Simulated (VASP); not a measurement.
# MgGaC4N4 (P-43m) in VASP: single point with PBE

Aim: the single point of MgGaC4N4 with PBE.

Program: VASP 6.6.1. These are calculated values, not measurements. Logs are shortened: lines on timing, memory, paths and dates and some standing lists are left out, and cuts for length are marked.

## 1. The cell of the first run

The structure is cubic, space group P-43m (No. 215). Conventional cell: a = 5.980 Å, b = 5.980 Å, c = 5.980 Å, α = 90.00°, β = 90.00°, γ = 90.00°. Mg (site symmetry -43m) has 4 N at 2.04 Å within 2.7 Å. Ga (site symmetry -43m) has 4 C at 1.97 Å within 2.6 Å. Within 1.6 Å of C (site symmetry 3m) lie 1 N at 1.17 Å. N (site symmetry 3m) has 1 C at 1.17 Å within 1.6 Å.

## 2. Single point, PBE, collinear spin, ferromagnetic start

The input, INCAR:

```
SYSTEM = MgGaC4N4
ALGO = Normal
EDIFF = 1E-6
ENCUT = 520
GGA = PE
ISIF = 2
ISMEAR = 0
ISPIN = 2
LASPH = .True.
LCHARG = .False.
LORBIT = 11
LREAL = .False.
LWAVE = .False.
MAGMOM = 0 0 1 1 1 1 1 1 1 1
NBANDS = 40
NELM = 150
PREC = Accurate
SIGMA = 0.1
```

The input, KPOINTS:

```
k-points
0
Gamma
  4 4 4
  0 0 0
```

The input, POSCAR:

```
MgGaC4N4
1.0
    5.9798653848      0.0000000000      0.0000000000
    0.0000000000      5.9798653848      0.0000000000
    0.0000000000      0.0000000000      5.9798653848
Mg Ga C N
1 1 4 4
Direct
    0.5000000000      0.5000000000      0.5000000000
    0.0000000000      0.0000000000      0.0000000000
    0.1897925493      0.1897925493      0.1897925493
    0.1897925493      0.8102074507      0.8102074507
    0.8102074507      0.1897925493      0.8102074507
    0.8102074507      0.8102074507      0.1897925493
    0.3029581438      0.3029581438      0.3029581438
    0.3029581438      0.6970418562      0.6970418562
    0.6970418562      0.3029581438      0.6970418562
    0.6970418562      0.6970418562      0.3029581438
```

Potentials or basis: VASP PAW PBE potentials, release 64 (Mg, Ga_d, C, N).

On the command line:

```
cat potpaw_PBE.64/Mg/POTCAR potpaw_PBE.64/Ga_d/POTCAR potpaw_PBE.64/C/POTCAR potpaw_PBE.64/N/POTCAR > POTCAR
mpirun -np 1 vasp_std > vasp.out
```

OUTCAR:

```text
SYSTEM = MgGaC4N4
   EDIFF = 1E-6
   ENCUT = 520
   GGA = PE
   ISIF = 2
   ISMEAR = 0
   ISPIN = 2
   LASPH = .True.
   LORBIT = 11
   LREAL = .False.
   NELM = 150
   PREC = Accurate

 ion  position               nearest neighbor table
   1  0.500  0.500  0.500-   7 2.04   8 2.04   9 2.04  10 2.04
   2  0.000  0.000  0.000-   3 1.97   4 1.97   5 1.97   6 1.97
   3  0.190  0.190  0.190-   7 1.17   2 1.97
   4  0.190  0.810  0.810-   8 1.17   2 1.97
   5  0.810  0.190  0.810-   9 1.17   2 1.97
   6  0.810  0.810  0.190-  10 1.17   2 1.97
   7  0.303  0.303  0.303-   3 1.17   1 2.04
   8  0.303  0.697  0.697-   4 1.17   1 2.04
   9  0.697  0.303  0.697-   5 1.17   1 2.04
  10  0.697  0.697  0.303-   6 1.17   1 2.04

  LATTYP: Found a simple cubic cell.
 ALAT       =     5.9798653848

  Lattice vectors:

 A1 = (   5.9798653848,   0.0000000000,   0.0000000000)
 A2 = (   0.0000000000,   5.9798653848,   0.0000000000)
 A3 = (   0.0000000000,   0.0000000000,   5.9798653848)

Analysis of symmetry for initial positions (statically):
=====================================================================
 Subroutine PRICEL returns:
 Original cell was already a primitive cell.

 Routine SETGRP: Setting up the symmetry group for a
 simple cubic supercell.

 Subroutine GETGRP returns: Found 24 space group operations
 (whereof 24 operations were pure point group operations)
 out of a pool of 48 trial point group operations.

The static configuration has the point symmetry T_d .

Analysis of symmetry for dynamics (positions and initial velocities):
=====================================================================
 Subroutine PRICEL returns:
 Original cell was already a primitive cell.

 Routine SETGRP: Setting up the symmetry group for a
 simple cubic supercell.

 Subroutine GETGRP returns: Found 24 space group operations
 (whereof 24 operations were pure point group operations)
 out of a pool of 48 trial point group operations.

The dynamic configuration has the point symmetry T_d .

Analysis of structural, dynamic, and magnetic symmetry:
=====================================================================
 Subroutine PRICEL returns:
 Original cell was already a primitive cell.

 Routine SETGRP: Setting up the symmetry group for a
 simple cubic supercell.

 Subroutine GETGRP returns: Found 24 space group operations
 (whereof 24 operations were pure point group operations)
 out of a pool of 48 trial point group operations.

The overall configuration has the point symmetry T_d .

 Subroutine INISYM returns: Found 24 space group operations
 (whereof 24 operations are pure point group operations),
 and found     1 'primitive' translations

----------------------------------------------------------------------------------------

                                     Primitive cell

  volume of cell :     213.8328

  direct lattice vectors                    reciprocal lattice vectors
     5.979865385  0.000000000  0.000000000     0.167227845  0.000000000  0.000000000
     0.000000000  5.979865385  0.000000000     0.000000000  0.167227845  0.000000000
     0.000000000  0.000000000  5.979865385     0.000000000  0.000000000  0.167227845

  length of vectors
     5.979865385  5.979865385  5.979865385     0.167227845  0.167227845  0.167227845

  position of ions in fractional coordinates (direct lattice)
     0.500000000  0.500000000  0.500000000
     0.000000000  0.000000000  0.000000000
     0.189792549  0.189792549  0.189792549
     0.189792549  0.810207451  0.810207451
     0.810207451  0.189792549  0.810207451
     0.810207451  0.810207451  0.189792549
     0.302958144  0.302958144  0.302958144
     0.302958144  0.697041856  0.697041856
     0.697041856  0.302958144  0.697041856
     0.697041856  0.697041856  0.302958144

  ion indices of the primitive-cell ions
   primitive index   ion index
                 1           1
                 2           2
[... 52 lines left out ...]
   ions per type =               1   1   4   4
   NGX,Y,Z   is equivalent  to a cutoff of  13.34, 13.34, 13.34 a.u.
   NGXF,Y,Z  is equivalent  to a cutoff of  26.69, 26.69, 26.69 a.u.
 SYSTEM =  MgGaC4N4
   PREC   = accura    normal or accurate (medium, high low for compatibility)
   ISTART =      0    job   : 0-new  1-cont  2-samecut
   ICHARG =      2    charge: 1-file 2-atom 10-const
   ISPIN  =      2    spin polarized calculation?
   LNONCOLLINEAR =      F non collinear calculations
   LSORBIT =      F    spin-orbit coupling
   LASPH  =      T    aspherical Exc in radial PAW
   ENCUT  =  520.0 eV  38.22 Ry    6.18 a.u.  11.12 11.12 11.12*2*pi/ulx,y,z
   NELM   =    150;   NELMIN=  2; NELMDL= -5     # of ELM steps
   EDIFF  = 0.1E-05   stopping-criterion for ELM
   LREAL  =      F    real-space projection
   EDIFFG = 0.1E-04   stopping-criterion for IOM
   NSW    =      0    number of steps for IOM
   IBRION =     -1    ionic relax: 0-MD 1-quasi-New 2-CG
   NFREE  =      0    steps in history (QN), initial steepest desc. (CG)
   ISIF   =      2    stress and relaxation
   ISYM   =      2    0-nonsym 1-usesym 2-fastsym
   POTIM  = 0.5000    time-step for ionic-motion
   TEBEG  =    0.0;   TEEND  =   0.0 temperature during run
   PSTRESS=    0.0 pullay stress
   NELECT =      51.0000    total number of electrons
   NUPDOWN=      -1.0000    fix difference up-down
   EMIN   =  10.00;   EMAX   =-10.00  energy-range for DOS
   EFERMI =   0.00;   METHOD = LEGACY
   ISMEAR =     0;   SIGMA  =   0.10  broadening in eV -4-tet -1-fermi 0-gaus
   EFERMI_NEDOS =   21; number of points for ismear=-14 and -15
   IALGO  =     38    algorithm
   IMIX   =      4    mixing-type and parameters
     AMIX     =   0.40;   BMIX     =  1.00
     AMIX_MAG =   1.60;   BMIX_MAG =  1.00
  volume/ion in A,a.u.               =      21.38       144.30
  Fermi-wavevector in a.u.,A,eV,Ry     =   1.015251  1.918546 14.023999  1.030735
  Thomas-Fermi vector in A             =   2.148526
   LORBIT       =     11    0 simple, 1 ext, 2 COOP (PROOUT), +10 PAW based schemes
   GGA     = PE    functional components
   LHFCALC =     F    Hartree Fock is set to
   AEXX    =    0.0000 exact exchange contribution
   IVDW    =     0    specifies the selected vdW correction
   LEPSILON=     F    determine dielectric tensor
   LRPA    =     F    only Hartree local field effects (RPA)
 spin polarized calculation
 Gauss-broadening in eV      SIGMA  =   0.10
  energy-cutoff  :      520.00
  volume of cell :      213.83
 maximum number of plane-waves:      5832
 NGX is ok and might be reduce to    48

 number of electron      51.0000004 magnetization       0.6886639

 Free energy of the ion-electron system (eV)
  ---------------------------------------------------
  ext. energy  EPLUGINS =         0.00000000
  ---------------------------------------------------
  free energy    TOTEN  =       -72.52778329 eV

  energy without entropy =      -72.48799177  energy(sigma->0) =      -72.50788753

 E-fermi :   1.8174     XC(G=0):  -6.8891

 val. band max:        1.7597568144   @ k =   0.0000   0.0000   0.0000
 cond. band min:       1.8214672136   @ k =   0.2500   0.2500   0.0000
 fundamental gap:      0.0617103991
 Fermi energy:         1.8174232726

 spin component 1

 k-point     1 :       0.0000    0.0000    0.0000
  band No.  band energies     occupation
      1     -18.7642      1.00000
      2     -18.6549      1.00000
      3     -18.6549      1.00000
      4     -18.6549      1.00000
      5     -15.7223      1.00000
      6     -15.7223      1.00000
[... 389 lines left out ...]
     36       5.5848      0.00000
     37       5.5848      0.00000
 Fermi energy:         1.8174232726

 spin component 2

 k-point     1 :       0.0000    0.0000    0.0000
  band No.  band energies     occupation
      1     -18.7171      1.00000
      2     -18.6092      1.00000
      3     -18.6092      1.00000
      4     -18.6092      1.00000
      5     -15.7043      1.00000
      6     -15.7043      1.00000
[... 389 lines left out ...]
     36       5.6594      0.00000
     37       5.6594      0.00000
 [bands above 37 left out]

------------------------ aborting loop because EDIFF is reached ----------------------------------------

  FORCE on cell =-STRESS in cart. coord.  units (eV):
  Direction    XX          YY          ZZ          XY          YZ          ZX
  --------------------------------------------------------------------------------------
  -------------------------------------------------------------------------------------
  Total        0.6185625      0.6185625      0.6185625      0.0000000     -0.0000000      0.0000000
  in kB        4.6346817      4.6346817      4.6346817      0.0000000     -0.0000000      0.0000000
  external PRESSURE =       4.6346817 kB  Pullay stress =       0.0000000 kB

 VOLUME and BASIS-vectors are now :
 -----------------------------------------------------------------------------
  energy-cutoff  :      520.00
  volume of cell :      213.83
      direct lattice vectors                 reciprocal lattice vectors
     5.979865385  0.000000000  0.000000000     0.167227845  0.000000000  0.000000000
     0.000000000  5.979865385  0.000000000     0.000000000  0.167227845  0.000000000
     0.000000000  0.000000000  5.979865385     0.000000000  0.000000000  0.167227845

 POSITION                                       TOTAL-FORCE (eV/Angst)
 -----------------------------------------------------------------------------------
      2.98993      2.98993      2.98993         0.000000     -0.000000     -0.000000
      0.00000      0.00000      0.00000         0.000000     -0.000000     -0.000000
      1.13493      1.13493      1.13493        -0.198047     -0.198047     -0.198047
      1.13493      4.84493      4.84493        -0.198047      0.198047      0.198047
      4.84493      1.13493      4.84493         0.198047     -0.198047      0.198047
      4.84493      4.84493      1.13493         0.198047      0.198047     -0.198047
      1.81165      1.81165      1.81165         0.226511      0.226511      0.226511
      1.81165      4.16822      4.16822         0.226511     -0.226511     -0.226511
      4.16822      1.81165      4.16822        -0.226511      0.226511     -0.226511
      4.16822      4.16822      1.81165        -0.226511     -0.226511      0.226511
 -----------------------------------------------------------------------------------
    total drift:                               -0.000000     -0.000000     -0.000000

  FREE ENERGIE OF THE ION-ELECTRON SYSTEM (eV)
  ---------------------------------------------------
  free  energy   TOTEN  =       -72.5277832908 eV

  energy  without entropy=      -72.4879917681  energy(sigma->0) =      -72.50788753

 total charge

# of ion       s       p       d       tot
------------------------------------------
    1        0.143   0.166   0.060   0.369
    2        0.755   0.983  10.121  11.859
    3        0.943   1.659   0.000   2.602
    4        0.943   1.659   0.000   2.602
    5        0.943   1.659   0.000   2.602
    6        0.943   1.659   0.000   2.602
    7        1.305   2.585   0.000   3.890
    8        1.305   2.585   0.000   3.890
    9        1.305   2.585   0.000   3.890
   10        1.305   2.585   0.000   3.890
--------------------------------------------------
tot          9.890  18.125  10.182  38.197

 magnetization (x)

# of ion       s       p       d       tot
------------------------------------------
    1       -0.000   0.003   0.002   0.006
    2       -0.002   0.018   0.023   0.038
    3        0.005   0.033   0.000   0.037
    4        0.005   0.033   0.000   0.037
    5        0.005   0.033   0.000   0.037
    6        0.005   0.033   0.000   0.037
    7        0.001   0.026   0.000   0.027
    8        0.001   0.026   0.000   0.027
    9        0.001   0.026   0.000   0.027
   10        0.001   0.026   0.000   0.027
--------------------------------------------------
tot          0.022   0.254   0.025   0.301
```

It took 4 min on 1 thread of Intel Xeon Platinum 8275CL at 3.00GHz (Skylake/Cascade Lake), shared host; peak memory 0.48 GiB.

Results:

```
Free energy                                           : -72.5278 eV
Pressure                                              : 0.5 GPa
Largest force                                         : 0.392 eV/Å
Net moment                                            : 0.69 μB per cell
Site moments                                          : Mg +0.01; Ga +0.04; C +0.04; N +0.03 μB
Valence electrons inside the program's atomic spheres : Mg 0.37; Ga 11.86; C 2.60; N 3.89
```

Forces in eV/Å, atoms in the order of the input:
```
Mg   0.000  0.000  0.000
Ga   0.000  0.000  0.000
C   -0.198 -0.198 -0.198
C   -0.198  0.198  0.198
C    0.198 -0.198  0.198
C    0.198  0.198 -0.198
N    0.227  0.227  0.227
N    0.227 -0.227 -0.227
N   -0.227  0.227 -0.227
N   -0.227 -0.227  0.227
```

Caveat: a moment this small can come from the mesh or the smearing.
